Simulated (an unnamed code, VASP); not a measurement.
Ta2Al3: VASP beside the unnamed code

```
CELL_PARAMETERS angstrom
5.40470 0.00000 0.00000
-2.70235 4.68061 0.00000
0.00000 0.00000 4.92025
ATOMIC_POSITIONS crystal
Ta 0.00000 0.00000 0.50000
Ta 0.00000 0.00000 0.00000
Al 0.50000 0.00000 0.50000
Al 0.00000 0.50000 0.50000
Al 0.50000 0.50000 0.50000
```

Alike in both runs: functional PBE; k mesh 12 × 12 × 8; occupations gaussian, width 0.1 eV; no spin polarisation.

The unnamed code relaxed the structure, and its values are those at the end. VASP's run is a single point on that final structure, the one shown.

|  | VASP | unnamed code |
| --- | --- | --- |
| version | VASP 6.6.1 | unnamed code |
| potentials or method | VASP PAW PBE potentials, release 64 (Ta_pv, Al) | scalar-relativistic, plane waves, PAW |
| plane-wave cutoff (eV) | 520 | 420 |
| valence electrons in the cell | 31 | 35 |

|  | VASP | unnamed code | unnamed code less VASP |
| --- | --- | --- | --- |
| gap on the k mesh at the Fermi level (eV) | none | none | - |
| pressure (GPa) | 0.1 | 0.0 | -0.07 |

A gap of «none» marks a metal or a gap that the smearing closes. With one functional, cell and mesh, what is left measures potentials, basis and numerics. VASP's potentials hold 31 valence electrons a cell and the unnamed code's 35, so a difference there can come from the potentials and not from the codes.

Spin-orbit coupling is off throughout.

Time and hardware:

|  | VASP | unnamed code |
| --- | --- | --- |
| wall time | not given | 74 s |
| run on | 1 core | 1 thread |
| processor | Intel Xeon 8259CL | Arm Neoverse V1 |
| launch command | `mpirun -np 1 vasp_std > vasp.out` | `dft run input.yaml --threads 1 --pin off --max-ram 2560MiB --backend cpu --events-out ev --progress --plain --runs-dir out` |

Each time is that of a single run on a shared host, so it is rough. The unnamed code's time covers its whole relaxation, of 5 steps. The unnamed code was a development build.
